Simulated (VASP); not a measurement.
**Cu3Ni: relaxation of cell and atoms with PBE**

Cu3Ni:

```xyz
4
Lattice="3.9404 0.0000 0.0000 -1.9702 3.4125 0.0000 0.0000 0.0000 4.6926" Properties=species:S:1:pos:R:3 pbc="T T T"
Cu    0.0000    0.0000    3.0745
Cu    0.0000    2.2750    3.6509
Cu    1.9702    1.1375    2.0301
Ni    1.9702    1.1375    4.4001
```

The cell was generated, and may not be a known phase.

| Item | Value |
| --- | --- |
| Program | VASP 6.6.1 |
| Task | relaxation of cell and atoms |
| Functional | PBE |
| Potentials or basis | VASP PAW PBE potentials, release 64 (Cu, Ni) |
| Cutoff | 600 eV |
| k mesh | 12 × 12 × 10 |
| Occupations | gaussian, width 0.1 eV |
| Spin | no spin polarisation |
| Dipole correction | no |
| Further INCAR settings | ALGO = Normal; EDIFF = 1e-07; IBRION = 2; EDIFFG = -0.01; NSW = 100; ISIF = 3 |

```yaml
Relaxed_volume: 15.82 Å³/atom
Relaxed_cell: a = 3.959 Å, b = 3.959 Å, c = 4.662 Å, α = 90.00°, β = 90.00°, γ = 120.00°
Space_group_after_relaxing_to_0.1_Å: P3m1 (No. 156)
Energy_gained_by_relaxing: 0.5 meV/atom
Ionic_steps: 11
Pressure_after_relaxing: 0.0 GPa
Largest_force_after_relaxing: 0.007 eV/Å
Band_gap_on_the_k_mesh: zero (an odd number of electrons rules out a gap without spin polarisation)
```

Forces in eV/Å, atoms in the order of the input:
```
Cu   0.000  0.000  0.007
Cu   0.000  0.000 -0.003
Cu   0.000  0.000  0.002
Ni   0.000  0.000 -0.006
```

Stress tensor (GPa, compression positive):
```
-0.04  0.00  0.00
 0.00 -0.04  0.00
 0.00  0.00  0.09
```

Step by step:
```csv
step,energy change (eV),largest force (eV/Å),pressure (GPa),volume (Å³)
1,0.0000,0.0191,0.26,63.10
2,-0.0014,0.0408,-0.11,63.33
3,-0.0015,0.0470,-0.20,63.40
4,-0.0018,0.0215,0.04,63.25
5,-0.0018,0.0216,0.05,63.25
6,-0.0018,0.0218,0.03,63.26
7,-0.0018,0.0197,-0.05,63.27
8,-0.0019,0.0176,-0.07,63.28
9,-0.0019,0.0177,-0.04,63.31
10,-0.0019,0.0116,-0.02,63.30
11,-0.0019,0.0072,0.00,63.29
```

Final structure:
```
CELL_PARAMETERS angstrom
3.95910 0.00000 0.00000
-1.97955 3.42868 0.00000
0.00000 0.00000 4.66245
ATOMIC_POSITIONS crystal
Cu 0.00000 0.00000 0.65713
Cu 0.33333 0.66667 0.77818
Cu 0.66667 0.33333 0.43203
Ni 0.66667 0.33333 0.93614
```

Levels at points of the mesh, in eV from the Fermi level:
```
           k point  band 20  band 21  band 22  band 23  band 24  band 25
(0.00, 0.00, 0.00)    -0.36    -0.36     1.41     2.53     6.15     6.15
(0.50, 0.00, 0.00)    -0.39    -0.30    -0.12     1.92     2.71     3.86
(0.00, 0.00, 0.50)    -0.63    -0.55    -0.55     7.28     7.28     7.88
(0.50, 0.00, 0.50)    -0.51    -0.29    -0.03     0.60     1.11     3.31
```

Run time: 54 min on 1 thread of Intel Xeon 8259CL, on a shared host, peak memory 0.43 GiB.

Spin polarisation is off, so any magnetic state and its effect on volume and gap are missing.
